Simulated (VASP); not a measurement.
Here is a VASP 6.6.1 calculation.

The input INCAR:

```
SYSTEM = BiB2As
PREC = Accurate
ENCUT = 500
EDIFF = 1E-6
ISMEAR = 0
SIGMA = 0.01
LREAL = .FALSE.
LASPH = .TRUE.
NELM = 120
ALGO = Normal
ISIF = 2
LWAVE = .FALSE.
LCHARG = .FALSE.
GGA = PE
NBANDS = 21
GGA_COMPAT = .FALSE.
```

Contents of KPOINTS:

```
Automatic mesh
0
G
  6 6 6
  0 0 0
```

The input POSCAR:

```
BiB2As
1.0
    1.8177519234      1.0494795623      5.9627434105
   -1.8177519234      1.0494795623      5.9627434105
    0.0000000000     -2.0989591246      5.9627434105
As Bi B
1 1 2
Direct
    0.0019147741      0.0019147741      0.0019147741
    0.4992215512      0.4992215512      0.4992215512
    0.6326636109      0.6326636109      0.6326636109
    0.1162000638      0.1162000638      0.1162000638
```

Potentials or basis: VASP PAW PBE potentials, release 64 (As, Bi_d, B).

Command:

```sh
$ cat potpaw_PBE.64/As/POTCAR potpaw_PBE.64/Bi_d/POTCAR potpaw_PBE.64/B/POTCAR > POTCAR
$ mpirun -np 1 vasp_std > vasp.out
```

**Question.** Predict the largest force.

**Answer.** 0.108 eV/Å.

**Question.** Estimate the pressure.

**Answer.** 1.7 GPa.

**Question.** What does it give for the band gap on the k mesh?

**Answer.** 0.37 eV (least direct gap 0.54 eV).

Forces in eV/Å, atoms in the order of the input:
```
As   0.000  0.000 -0.108
Bi   0.000  0.000  0.053
B    0.000  0.000  0.017
B    0.000  0.000  0.038
```

Caveat: spin-orbit coupling is left out, which moves the levels of the heavy elements. A k mesh can miss the band edges.

Timing: the PBE single point behind this (4 atoms in its input) took 1.8 min (wall time) on one MPI rank of Intel Xeon (Emerald Rapids). The host was shared with other jobs, which can slow a run.
